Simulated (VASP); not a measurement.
MoS2: single point with PBEsol

MoS2, a sheet with vacuum:

```
S Mo
1.0
     3.14052    0.00000    0.00000
    -1.57026    2.71977    0.00000
     0.00000    0.00000   18.12000
S Mo
2 1
Direct
  0.33333 0.66667 0.41400
  0.33333 0.66667 0.58600
  0.66667 0.33333 0.50000
```

```json
{"Program": "VASP 6.6.1", "Task": "single point", "Functional": "PBEsol", "Potentials or basis": "VASP PAW PBE potentials, release 64 (S, Mo_sv)", "Cutoff": "520 eV", "k mesh": "12 × 12 × 1", "Occupations": "gaussian, width 0.01 eV", "Spin": "no spin polarisation", "Dipole correction": "no", "Further INCAR settings": "ALGO = Normal; EDIFF = 1e-07; NBANDS = 20"}
```

| Item | Value |
| --- | --- |
| Band gap on the k mesh | 1.81 eV |

Levels at points of the mesh, in eV from the valence-band top:
| k point | band 11 | band 12 | band 13 | band 14 | band 15 | band 16 |
| --- | --- | --- | --- | --- | --- | --- |
| (0.00, 0.00, 0.00) | -1.46 | -1.46 | -0.08 | 2.90 | 2.90 | 3.17 |
| (0.50, 0.00, 0.00) | -1.93 | -0.88 | -0.66 | 2.41 | 2.92 | 3.97 |

Run time: 3.5 min on 1 thread of Intel Xeon 8259CL (shared host), peak memory 0.24 GiB.
